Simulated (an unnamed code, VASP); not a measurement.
## One calculation of GdSi3, two programs

File INCAR:

```
SYSTEM = GdSi3
PREC     = Accurate       ! precision mode
ENCUT    = 520            ! plane-wave cutoff, eV
EDIFF    = 1E-6           ! SCF threshold, eV
ISMEAR   = 0              ! smearing method
SIGMA    = 0.05           ! smearing width, eV
LREAL    = .False.        ! projectors in reciprocal space
LASPH    = .True.         ! aspherical terms in the spheres
NELM     = 150            ! most SCF steps
ALGO     = Normal         ! electronic algorithm
ISIF     = 2              ! what is computed and relaxed
LWAVE    = .False.        ! write WAVECAR
LCHARG   = .False.        ! write CHGCAR
ISPIN    = 2              ! spin polarisation
MAGMOM   = 7 -7 0 0 0 0 0 0 ! initial moments
LORBIT   = 11             ! projections on sites
LMAXMIX  = 6              ! l up to which the mixer works
LDAU     = .True.         ! DFT+U
LDAUTYPE = 2            
LDAUL    = 3 -1           ! shell
LDAUU    = 6 0            ! U, eV
LDAUJ    = 0 0          
LDAUPRINT= 1            
GGA      = PE             ! functional
NBANDS   = 44             ! bands
KPAR     = 2
```

The input KPOINTS:

```
Automatic mesh
0
Gamma
  8 8 4
  0 0 0
```

POSCAR

```
GdSi3
1.0
    4.1647486593      0.0000000000      0.0000000000
    0.0000000000      4.1647486593      4.1647486593
    0.0000000000      0.0000000000      8.3294973186
Gd Si
2 6
Direct
    0.0000000000      0.0000000000      0.0000000000
    0.0000000000      0.0000000000      0.5000000000
    0.0000000000      0.5000000000      0.0000000000
    0.5000000000      0.5000000000      0.7500000000
    0.5000000000      0.0000000000      0.2500000000
    0.0000000000      0.5000000000      0.5000000000
    0.5000000000      0.5000000000      0.2500000000
    0.5000000000      0.0000000000      0.7500000000
```

Input for the unnamed code:

```yaml
crystal:
  lattice:
    - [4.1647486593, 0.0, 0.0]
    - [0.0, 4.1647486593, 4.1647486593]
    - [0.0, 0.0, 8.3294973186]
  atoms:
    - { symbol: Gd, position: [0.0, 0.0, 0.0], spin: 7.0 }
    - { symbol: Si, position: [0.0, 0.5, 0.0] }
    - { symbol: Si, position: [0.5, 0.5, 0.75] }
    - { symbol: Si, position: [0.5, 0.0, 0.25] }
    - { symbol: Gd, position: [0.0, 0.0, 0.5], spin: -7.0 }
    - { symbol: Si, position: [0.0, 0.5, 0.5] }
    - { symbol: Si, position: [0.5, 0.5, 0.25] }
    - { symbol: Si, position: [0.5, 0.0, 0.75] }
basis:
  ecutwfc: 420
  ecutrho_ratio: 4
kpoints:
  mp_grid: { grid: [8, 8, 4] }
hamiltonian:
  xc: pbe
  hubbard: { sites: [{ species: Gd, l: f, u_eff: 6.0 }] }
scf:
  occupations: { method: gaussian, width: 0.05 }
  lower_state_search: "off"
output:
  forces: true
  stress: true
  eigenvalues: true
  populations: true
  hubbard: { sites: [{ species: Gd, l: f }] }
magnetization:
  spin_polarized: true
checkpoint:
  read: start.run
  write: ck
  compress: false
  write_wavefunctions: false
  write_every: 100000
```

Alike in both runs: task single point; functional PBE; k mesh 8 × 8 × 4; occupations gaussian, width 0.05 eV; collinear spin; Hubbard terms Gd f U = 6.0 eV.

|  | VASP | unnamed code |
| --- | --- | --- |
| version | VASP 6.6.1 | unnamed code |
| potentials or method | VASP PAW PBE potentials, release 64 (Gd, Si) | scalar-relativistic, plane waves, PAW |
| plane-wave cutoff (eV) | 520 | 420 |
| valence electrons in the cell | 60 | 60 |

VASP gave:

```
gap on the k mesh at the Fermi level (eV)                     : none
pressure (GPa)                                                : 0.1
net moment per atom (μB)                                      : 0.00
size of the moment on the site where the two differ most (μB) : 6.88
```

Question: Which values does the unnamed code return?

Answer: gap on the k mesh at the Fermi level (eV): none; pressure (GPa): 0.0; net moment per atom (μB): 0.00; size of the moment on the site where the two differ most (μB): 7.04.

Site moments also hang on the region over which each program counts them. The programs project onto different local orbitals, so the same U acts differently, and such runs can settle in different states. A gap of «none» marks a metal or a gap that the smearing closes. The unnamed code's warnings: filled band counts differ across k points.

Neither program's run includes spin-orbit coupling.

How long it took:

|  | unnamed code | VASP |
| --- | --- | --- |
| wall time | 24 s | not given |
| run on | 2 threads | 2 cores (one MPI rank each) |
| processor | Arm Neoverse V2 | Intel Xeon 6975P-C (Granite Rapids) |
| launch command | `dft run input.yaml --threads 2 --pin off --max-ram 2662MiB --backend cpu --events-out ev --progress --plain --runs-dir out` | `mpirun -np 2 vasp_std > vasp.out` |

Each time is that of a single run on a shared host, so it is rough. A time includes anything else that the run computed. The unnamed code was a development build.
